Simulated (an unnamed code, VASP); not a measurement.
# Si6As in VASP and in the unnamed code

The input INCAR:

```
SYSTEM = Si6As
PREC = Accurate
ENCUT = 500
EDIFF = 1E-7
ISMEAR = 0
SIGMA = 0.2
LREAL = .FALSE.
LASPH = .TRUE.
NELM = 120
ALGO = Normal
ISIF = 3
LWAVE = .FALSE.
LCHARG = .FALSE.
GGA = PE
IBRION = 2
NSW = 36
EDIFFG = -0.08
GGA_COMPAT = .FALSE.
NELMIN = 4
```

KPOINTS

```
Automatic mesh
0
G
  5 5 2
  0 0 0
```

POSCAR

```
Si6As
1.0
    4.0367274500      0.0000000000      0.0000000000
   -2.0183637300      3.4959085200      0.0000000000
    0.0000000000      0.0000000000      8.6886550100
Si As
6 1
Direct
    0.3333333300      0.6666666700      0.5869955900
    0.6666666700      0.3333333300      0.5869955900
    0.3333333300      0.6666666700      0.1869821900
    0.6666666700      0.3333333300      0.1869821900
    0.0000000000      0.0000000000      0.3670095600
    0.0000000000      0.0000000000      0.1548285600
    0.0000000000      0.0000000000      0.7386951300
```

Input for the unnamed code:

```yaml
crystal:
  lattice:
    - [4.03672745, 0.0, 0.0]
    - [-2.01836373, 3.49590852, 0.0]
    - [0.0, 0.0, 8.68865501]
  atoms:
    - { symbol: Si, position: [0.33333333, 0.66666667, 0.58699559] }
    - { symbol: Si, position: [0.66666667, 0.33333333, 0.58699559] }
    - { symbol: Si, position: [0.33333333, 0.66666667, 0.18698219] }
    - { symbol: Si, position: [0.66666667, 0.33333333, 0.18698219] }
    - { symbol: Si, position: [0.0, 0.0, 0.36700956] }
    - { symbol: Si, position: [0.0, 0.0, 0.15482856] }
    - { symbol: As, position: [0.0, 0.0, 0.73869513] }
basis:
  ecutwfc: 420
kpoints:
  mp_grid: { grid: [5, 5, 2] }
hamiltonian:
  xc: pbe
scf:
  occupations: { method: gaussian, width: 0.2 }
  lower_state_search: "off"
output:
  forces: true
  stress: true
  eigenvalues: true
relax:
  adjacent_minimum: "off"
  f_tol: 0.08
  max_steps: 16
  cell: { stress_tol: 0.8 }
```

Alike in both runs: task relaxation of cell and atoms; functional PBE; k mesh 5 × 5 × 2; occupations gaussian, width 0.2 eV; no spin polarisation.

```csv
,VASP,unnamed code
version,VASP 6.6.1,unnamed code
potentials or method,"VASP PAW PBE potentials, release 64 (Si, As)","scalar-relativistic, plane waves, PAW"
plane-wave cutoff (eV),500,420
valence electrons in the cell,29,39
```

```tsv
	VASP	unnamed code	unnamed code less VASP
gap on the k mesh at the Fermi level, each at its own relaxed structure (eV)	none	none	-
relaxed volume (Å³/atom)	17.59	17.56	-0.022
relaxed length of the cell vector where the two differ most in proportion (Å)	7.830	7.779	-0.0501
```

A gap of «none» marks a metal or a gap that the smearing closes. VASP's potentials hold 29 valence electrons a cell and the unnamed code's 39, so a difference there can come from the potentials and not from the codes.

The k mesh is coarse, so the values compare programs but aren't converged. Noted on VASP's run: the highest band is partly filled, so the run has too few bands.

Cost of the runs:

- unnamed code: 67 s of wall time on 1 thread of an Intel Xeon at 2.5 GHz (Skylake/Cascade Lake), started by `dft run input.yaml --threads 1 --pin off --max-ram 2560MiB --backend cpu --events-out ev --progress --plain --runs-dir out`.

Each run was timed once on a host shared with other jobs, which can slow it. The unnamed code's time covers its whole relaxation, of 10 steps. The unnamed code was a development build.
